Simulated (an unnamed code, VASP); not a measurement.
## One calculation of SnSe, two programs

```
CELL_PARAMETERS angstrom
5.09706 0.00000 0.00000
-2.54853 4.41418 0.00000
0.00000 0.00000 6.21691
ATOMIC_POSITIONS crystal
Sn 0.66667 0.33333 0.45846
Sn 0.33333 0.66667 0.95846
Se 0.66667 0.33333 0.91740
Se 0.33333 0.66667 0.41740
```

Change from the starting cell: species swapped into the CdSe type (P6_3mc, No. 186).

Alike in both runs: task relaxation of cell and atoms; functional PBE; k mesh 6 × 6 × 6; occupations gaussian, width 0.02 eV; no spin polarisation.

|  | VASP | unnamed code |
| --- | --- | --- |
| version | VASP 6.6.1 | unnamed code |
| potentials or method | VASP PAW PBE potentials, release 64 (Sn_d, Se) | scalar-relativistic, plane waves, PAW |
| plane-wave cutoff (eV) | 600 | 420 |
| valence electrons in the cell | 40 | 60 |

|  | VASP | unnamed code | unnamed code less VASP |
| --- | --- | --- | --- |
| gap on the k mesh at the Fermi level, each at its own relaxed structure (eV) | 0.72 | 0.74 | +0.023 |
| relaxed volume (Å³/atom) | 34.84 | 34.87 | +0.023 |
| relaxed length of the cell vector where the two differ most in proportion (Å) | 6.161 | 6.168 | +0.0072 |

VASP's potentials hold 40 valence electrons a cell and the unnamed code's 60, so a difference there can come from the potentials and not from the codes.

How long it took:

- unnamed code: 40 s of wall time on 1 thread of an Intel Xeon 6975P-C (Granite Rapids), started by `dft run input.yaml --threads 1 --pin off --max-ram 2560MiB --backend cpu --events-out ev --progress --plain --runs-dir out`.

Each time is that of a single run on a host shared with other jobs, which can slow it. The unnamed code's time covers its whole relaxation, of 6 steps. The unnamed code was a development build.
